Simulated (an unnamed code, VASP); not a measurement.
**One calculation of Al16Cu, two programs**

```xyz
17
Lattice="5.6315 0.0000 0.0000 0.0000 7.9641 0.0000 0.0000 0.0000 21.3289" Properties=species:S:1:pos:R:3 pbc="T T T"
Al    1.4079    1.9910    4.0000
Al    1.4079    5.9731    4.0000
Al    4.2236    1.9910    4.0000
Al    4.2236    5.9731    4.0000
Al    0.0000    0.0000    5.4079
Al    0.0000    3.9820    5.4079
Al    2.8157    0.0000    5.4079
Al    2.8157    3.9820    5.4079
Al    1.4079    1.9910    6.8798
Al    1.4079    5.9731    6.8798
Al    4.2236    1.9910    6.8798
Al    4.2236    5.9731    6.8798
Al    0.0000    0.0000    8.2289
Al    0.0000    3.9820    8.2289
Al    2.8157    0.0000    8.2289
Al    2.8157    3.9820    8.2289
Cu    0.0000    0.9955   10.7289
```

Alike in both runs: task single point; functional PBE; dispersion D3(BJ); k mesh 5 × 4 × 1; occupations gaussian, width 0.1 eV; no spin polarisation.

|  | VASP | unnamed code |
| --- | --- | --- |
| version | VASP 6.6.1 | unnamed code |
| potentials or method | VASP PAW PBE potentials, release 64 (Al, Cu) | scalar-relativistic, plane waves, PAW |
| plane-wave cutoff (eV) | 520 | 420 |
| valence electrons in the cell | 59 | 67 |

```csv
,VASP,unnamed code,unnamed code less VASP
gap on the k mesh at the Fermi level (eV),none,none,-
rms of the force components (eV/Å),0.244,0.246,+0.0019
```

Atom by atom the forces differ by 0.002 eV/Å (rms over components). A gap of «none» marks a metal or a gap that the smearing closes. VASP's potentials hold 59 valence electrons a cell and the unnamed code's 67, so a difference there can come from the potentials and not from the codes. The unnamed code's warnings: xc potential rough in thin density.

Run times:

- unnamed code: 66 s of wall time on 1 thread of an Arm Neoverse V2, started by `dft run input.yaml --threads 1 --pin off --max-ram 3072MiB --backend cpu --events-out ev --progress --plain --runs-dir out`.

Each time is that of a single run on a shared host, so it is rough. A time includes anything else that the run computed. The unnamed code was a development build.
